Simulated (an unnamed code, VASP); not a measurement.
# AsSe2 in VASP and in the unnamed code

```
As Se
1.0
     2.69584   -2.70065    0.00000
     2.69584    2.70065    0.00000
     0.00000    0.00000    5.42944
As Se
1 2
Cartesian
  0.0000 0.0000 0.0000
  1.3479 1.3503 1.6381
  1.3479 -1.3503 3.7914
```

Change from the starting cell: species swapped into the Ta2H type (C222, No. 21).

Alike in both runs: functional PBE; k mesh 6 × 6 × 4; occupations gaussian, width 0.1 eV; no spin polarisation.

The unnamed code relaxed the structure, and its values are those at the end. VASP's run is a single point on that final structure, the one shown.

```csv
,VASP,unnamed code
version,VASP 6.6.1,unnamed code
potentials or method,"VASP PAW PBE potentials, release 64 (As, Se), cutoff 520 eV","scalar-relativistic, plane waves, PAW"
valence electrons in the cell,17,47
```

|  | VASP | unnamed code | unnamed code less VASP |
| --- | --- | --- | --- |
| gap on the k mesh at the Fermi level (eV) | none | none | - |
| pressure (GPa) | 0.0 | -0.1 | -0.10 |
| rms of the force components (eV/Å) | 0.001 | 0.009 | +0.0083 |

A gap of «none» marks a metal or a gap that the smearing closes. The functional is the same, so the differences come from potentials, cutoffs and numerics. VASP's potentials hold 17 valence electrons a cell and the unnamed code's 47, so a difference there can come from the potentials and not from the codes.

How long it took:

- unnamed code: 84 s of wall time on 1 thread of an Arm Neoverse V2, started by `dft run input.yaml --threads 1 --pin off --max-ram 2560MiB --backend cpu --events-out ev --progress --plain --runs-dir out`.

Each time is that of a single run on a host shared with other jobs, which can slow it. The unnamed code's time covers its whole relaxation, of 13 steps. The unnamed code was a development build. These times show the scale of the cost.
